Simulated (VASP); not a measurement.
Write the native input for VASP 6.6.1 that does the following.

| Property | Result |
| --- | --- |
| Task | single point |
| Functional | PBE |
| Potentials or basis | VASP PAW PBE potentials, release 64 (Lu, In_d, Si, Au) |
| Cutoff | 520 eV |
| k mesh | 4 × 4 × 2 |
| Occupations | gaussian, width 0.2 eV |
| Spin | no spin polarisation |
| Dipole correction | no |
| Further INCAR settings | ALGO = Normal; EDIFF = 1e-07; NBANDS = 48 |

The structure of LuIn2SiAu2 lies in POSCAR:

```
LuIn2SiAu2
1.0
    4.1000718620      0.0000000000      0.0000000000
    0.0000000000      4.1000718620      0.0000000000
    0.0000000000      0.0000000000      7.7757280794
Lu In Si Au
1 2 1 2
Direct
    0.5000000000      0.5000000000      0.0000000000
    0.5000000000      0.0000000000      0.3593494599
    0.0000000000      0.5000000000      0.6406505401
    0.0000000000      0.0000000000      0.0000000000
    0.5000000000      0.0000000000      0.7254008866
    0.0000000000      0.5000000000      0.2745991134
```

The cell was generated, and may not be a known phase.

One way to write it, as run:

INCAR

```
ALGO = Normal
EDIFF = 1E-7
ENCUT = 520
GGA = PE
ISIF = 2
ISMEAR = 0
LASPH = T
LCHARG = F
LREAL = F
LWAVE = F
NBANDS = 48
NELM = 100
PREC = Accurate
SIGMA = 0.2
```

KPOINTS

```
k-points
0
Gamma
  4 4 2
```

Potentials or basis: VASP PAW PBE potentials, release 64 (Lu, In_d, Si, Au).

Run with:

```console
$ cat potpaw_PBE.64/Lu/POTCAR potpaw_PBE.64/In_d/POTCAR potpaw_PBE.64/Si/POTCAR potpaw_PBE.64/Au/POTCAR > POTCAR
$ mpirun -np 1 vasp_std > vasp.out
```

Results of the run:

```
Pressure               : -0.6 GPa
Largest force          : 0.053 eV/Å
Band gap on the k mesh : zero (an odd number of electrons rules out a gap without spin polarisation)
```

Caveat: the k points lie up to 0.40 Å⁻¹ apart, too coarse for converged energies and pressures of a metal; spin-orbit coupling is left out, which moves the levels of the heavy elements.

It took 3 min on 1 thread of AMD EPYC 7571, on a shared host, peak memory 0.24 GiB.
